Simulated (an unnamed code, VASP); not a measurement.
## CuP6: VASP beside the unnamed code

```
Cu P
1.0
     5.40295    0.00000    0.00000
    -0.42510    5.40678    0.00000
    -0.28701   -2.56977    5.08290
Cu P
1 6
Direct
  0.02250 0.77114 0.71691
  0.18830 0.53643 0.92011
  0.57895 0.67711 0.85449
  0.73225 0.29854 0.82718
  0.65374 0.61253 0.44860
  0.51891 0.98313 0.44149
  0.30535 0.12112 0.79122
```

Change from the starting cell: the structure that the rattled cell fell into.

Alike in both runs: task single point; functional PBE; k mesh 4 × 4 × 4; occupations gaussian, width 0.1 eV; no spin polarisation.

```csv
,VASP,unnamed code
version,VASP 6.6.1,unnamed code
potentials or method,"VASP PAW PBE potentials, release 64 (Cu_sv_GW, P)","scalar-relativistic, plane waves, PAW"
plane-wave cutoff (eV),820,420
valence electrons in the cell,49,49
```

```csv
,VASP,unnamed code,unnamed code less VASP
gap on the k mesh at the Fermi level (eV),none,none,-
pressure (GPa),0.7,1.0,+0.23
"traceless stress, the component that is largest in VASP (GPa)",0.55,0.58,+0.033
rms of the force components (eV/Å),0.219,0.215,-0.0043
```

Atom by atom the forces differ by 0.031 eV/Å (rms over components). A gap of «none» marks a metal or a gap that the smearing closes.

Run times:

- unnamed code: 9.3 s of wall time on 1 thread of an Intel Xeon 6975P-C (Granite Rapids), started by `dft run input.yaml --threads 1 --pin off --max-ram 2048MiB --backend cpu --events-out ev --progress --plain --runs-dir out`.

Each run was timed once on a host shared with other jobs, which can slow it. A time includes anything else that the run computed. The unnamed code was a development build. These times show the scale of the cost.
